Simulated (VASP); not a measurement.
Runs of VASP 6.6.1 on Te. The structure is that of space group P3_221 (No. 154), or close to it. The cells are those of the table. 

```tsv
cell	k mesh	smearing	gap on the mesh (eV)	pressure (GPa)	largest force (eV/Å)
a = 4.318, b = 4.318, c = 5.967 Å, angles 90.0, 90.0, 120.0°, 3 atoms	12 × 12 × 8	gaussian 0.1 eV	-	0.0	0.01
a = 4.361, b = 4.361, c = 5.918 Å, angles 90.0, 90.0, 120.0°, 3 atoms	12 × 12 × 8	gaussian 0.1 eV	0.09	-0.3	-
a = 4.318, b = 4.318, c = 5.967 Å, angles 90.0, 90.0, 120.0°, 3 atoms	9 × 9 × 6	gaussian 0.01 eV	0.02	0.0	0.01
a = 4.275, b = 4.275, c = 6.003 Å, angles 90.0, 90.0, 120.0°, 3 atoms	12 × 12 × 8	gaussian 0.1 eV	none	(a)	(b)
a = 4.318, b = 4.318, c = 5.967 Å, angles 90.0, 90.0, 120.0°, 3 atoms	9 × 9 × 6	gaussian 0.1 eV	-	0.0	0.01
a = 4.275, b = 4.275, c = 6.016 Å, angles 90.0, 90.0, 120.0°, 3 atoms	12 × 12 × 8	gaussian 0.1 eV	none	0.2	0.01
```

Alike in all rows: task single point; level PBE+D3(BJ); potentials or basis VASP PAW PBE potentials, release 64 (Te); no spin polarisation; cutoff (eV) 520.

Question: Estimate the missing entries.

Answer: (a) 0.5; (b) 0.05.

Caveats: spin-orbit coupling is left out, which moves the levels of the heavy elements; pairwise dispersion overbinds metals, which lowers pressure and volume (some runs).

A k mesh can miss the band edges, and the runs leave out spin-orbit coupling on Te.

A gap of «none» marks levels without a gap at the run's occupations.

Run times: 6 timed runs behind this (PBE+D3(BJ) single point; inputs of 3 atoms) needed 69 s to 3.9 min of wall time each (median 3.2 min), on one MPI rank of Intel Xeon Platinum 8375C (Ice Lake) or virtual AMD Turin. Launch command: `mpirun -np 1 vasp_std > vasp.out`. The hosts were shared with other jobs, which can slow a run.
